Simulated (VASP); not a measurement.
# Co (P6_3/mmc) in VASP: notebook, part 2 of 2

VASP 6.6.1.

## 4. Single point, r2SCAN

The input, POSCAR:

```
Co
1.0
    2.4271453599      0.0000000000      0.0000000000
   -1.2135726799      2.1019695403      0.0000000000
    0.0000000000      0.0000000000      3.9126468420
Co
2
Direct
    0.3333333333      0.6666666667      0.2500000000
    0.6666666667      0.3333333333      0.7500000000
```

The input, INCAR.step1:

```
SYSTEM = Co
ALGO = Normal
EDIFF = 1E-4
ENCUT = 520
GGA = PE
ISMEAR = -1
LASPH = .TRUE.
LCHARG = .FALSE.
LREAL = .FALSE.
LWAVE = .TRUE.
NBANDS = 16
NELM = 60
PREC = Accurate
SIGMA = 0.1
```

The input, INCAR.step2:

```
SYSTEM = Co
ALGO = Normal
EDIFF = 1E-7
ENCUT = 520
ISIF = 2
ISMEAR = -1
ISTART = 1
LASPH = .TRUE.
LCHARG = .FALSE.
LMIXTAU = .TRUE.
LREAL = .FALSE.
LWAVE = .FALSE.
METAGGA = R2SCAN
NBANDS = 16
NELM = 60
PREC = Accurate
SIGMA = 0.1
```

The input, KPOINTS:

```
k-points
0
G
  24 24 13
  0 0 0
```

Potentials or basis: VASP PAW PBE potentials, release 64 (Co).

Launch:

```
> cat potpaw_PBE.64/Co/POTCAR > POTCAR
> cp INCAR.step1 INCAR
> mpirun -np 1 vasp_std > vasp.out
> cp INCAR.step2 INCAR
> mpirun -np 1 vasp_std > vasp.out
```

OUTCAR:

```text
SYSTEM = Co
   EDIFF = 1E-7
   ENCUT = 520
   ISIF = 2
   ISMEAR = -1
   ISTART = 1
   LASPH = .TRUE.
   LREAL = .FALSE.
   METAGGA = R2SCAN
   NELM = 60
   PREC = Accurate

 ion  position               nearest neighbor table
   1  0.333  0.667  0.250-   2 2.41   2 2.41   2 2.41   2 2.41   2 2.41   2 2.41
   2  0.667  0.333  0.750-   1 2.41   1 2.41   1 2.41   1 2.41   1 2.41   1 2.41

  LATTYP: Found a hexagonal cell.
 ALAT       =     2.4271453599
 C/A-ratio  =     1.6120364716

  Lattice vectors:

 A1 = (   2.4271453599,   0.0000000000,   0.0000000000)
 A2 = (  -1.2135726799,   2.1019695403,   0.0000000000)
 A3 = (   0.0000000000,   0.0000000000,   3.9126468420)

Analysis of symmetry for initial positions (statically):
=====================================================================
 Subroutine PRICEL returns:
 Original cell was already a primitive cell.

 Routine SETGRP: Setting up the symmetry group for a
 hexagonal supercell.

 Subroutine GETGRP returns: Found 24 space group operations
 (whereof 12 operations were pure point group operations)
 out of a pool of 24 trial point group operations.

The static configuration has the point symmetry D_3d.
 The point group associated with its full space group is D_6h.

Analysis of symmetry for dynamics (positions and initial velocities):
=====================================================================
 Subroutine PRICEL returns:
 Original cell was already a primitive cell.

 Routine SETGRP: Setting up the symmetry group for a
 hexagonal supercell.

 Subroutine GETGRP returns: Found 24 space group operations
 (whereof 12 operations were pure point group operations)
 out of a pool of 24 trial point group operations.

The dynamic configuration has the point symmetry D_3d.
 The point group associated with its full space group is D_6h.

 Subroutine INISYM returns: Found 24 space group operations
 (whereof 12 operations are pure point group operations),
 and found     1 'primitive' translations

[... 115 lines left out ...]
  volume/ion in A,a.u.               =       9.98        67.35
  Fermi-wavevector in a.u.,A,eV,Ry     =   1.581617  2.988823 34.035150  2.501513
  Thomas-Fermi vector in A             =   2.681665
   LORBIT       =      0    0 simple, 1 ext, 2 COOP (PROOUT), +10 PAW based schemes
   METAGGA = R2SCAN    functional components
   LHFCALC =     F    Hartree Fock is set to
   AEXX    =    0.0000 exact exchange contribution
   IVDW    =     0    specifies the selected vdW correction
   LEPSILON=     F    determine dielectric tensor
   LRPA    =     F    only Hartree local field effects (RPA)
 non-spin polarized calculation
  energy-cutoff  :      520.00
  volume of cell :       19.96
 maximum number of plane-waves:       559
   NGX =  9   NGY =  9   NGZ = 15

 number of electron      17.9999995 magnetization

 Free energy of the ion-electron system (eV)
  ---------------------------------------------------
  ext. energy  EPLUGINS =         0.00000000
  ---------------------------------------------------
  free energy    TOTEN  =       -25.49395128 eV

  energy without entropy =      -25.32558291  energy(sigma->0) =      -25.40976710

 E-fermi :  11.2675     XC(G=0): -15.1887

 val. band max:       11.2663161268   @ k =   0.2500   0.2083   0.1538
 cond. band min:      11.2687419147   @ k =   0.2917   0.1250   0.3846
 fundamental gap:      0.0024257879
 Fermi energy:        11.2675230967

 k-point     1 :       0.0000    0.0000    0.0000
  band No.  band energies     occupation
      1       1.4577      2.00000
      2       5.9834      2.00000
      3       9.2219      2.00000
      4       9.2359      2.00000
      5       9.2359      2.00000
      6       9.6308      2.00000
[... 433 lines left out ...]
      3       6.8187      2.00000
      4       8.7420      2.00000
      5       9.0035      2.00000
      6       9.2298      2.00000
[... 8 lines left out ...]
     15      25.6191      0.00000
     16      26.9312      0.00000

 [... further k-points ...]

------------------------ aborting loop because EDIFF is reached ----------------------------------------

  FORCE on cell =-STRESS in cart. coord.  units (eV):
  Direction    XX          YY          ZZ          XY          YZ          ZX
  --------------------------------------------------------------------------------------
  -------------------------------------------------------------------------------------
  Total        0.0272612      0.0272612      0.0209440      0.0000000      0.0000000     -0.0000000
  in kB        2.1880774      2.1880774      1.6810351      0.0000000      0.0000000     -0.0000000
  external PRESSURE =       2.0190633 kB  Pullay stress =       0.0000000 kB

 VOLUME and BASIS-vectors are now :
 -----------------------------------------------------------------------------
  energy-cutoff  :      520.00
  volume of cell :       19.96
      direct lattice vectors                 reciprocal lattice vectors
     2.427145360  0.000000000  0.000000000     0.412006638  0.237872143  0.000000000
    -1.213572680  2.101969540  0.000000000     0.000000000  0.475744287  0.000000000
     0.000000000  0.000000000  3.912646842     0.000000000  0.000000000  0.255581462

 POSITION                                       TOTAL-FORCE (eV/Angst)
 -----------------------------------------------------------------------------------
     -0.00000      1.40131      0.97816         0.000000     -0.000000      0.000000
      1.21357      0.70066      2.93449        -0.000000      0.000000      0.000000
 -----------------------------------------------------------------------------------
    total drift:                                0.000000     -0.000000     -0.000000

  FREE ENERGIE OF THE ION-ELECTRON SYSTEM (eV)
  ---------------------------------------------------
  free  energy   TOTEN  =       -25.4939512843 eV

  energy  without entropy=      -25.3255829086  energy(sigma->0) =      -25.40976710
```

It took 7.2 min on 1 thread of Intel Xeon Platinum 8259CL at 2.50GHz (Skylake/Cascade Lake), shared host; peak memory 0.22 GiB.

Results:

```yaml
Free_energy: -25.4940 eV
Pressure: 0.2 GPa
Band_gap_on_the_k_mesh: zero (bands 9 and 10 overlap by 1.67 eV)
```

Caveat: the PAW data sets were made with another functional, which shifts forces and pressure a little; the run has no spin polarisation. Spin polarisation is off, so any magnetic state and its effect on volume and gap are missing.

## 5. Overview

```csv
k mesh,smearing,gap on the mesh (eV),pressure (GPa)
15 × 15 × 8,gaussian 0.6 eV,none,3.3
15 × 15 × 8,gaussian 1 eV,none,7.9
24 × 24 × 13,fermi-dirac 0.1 eV,none,0.2
```

Alike in all rows: task single point; level r2SCAN; potentials or basis VASP PAW PBE potentials, release 64 (Co); no spin polarisation; cell as given; cutoff (eV) 520.

Caveats: the PAW data sets were made with another functional, which shifts forces and pressure a little; the run has no spin polarisation; the cell stands under pressure (at least some runs); so wide a smearing shifts energies and pressures (at least some runs).

Absolute energies hang on the potentials; compare differences alone.
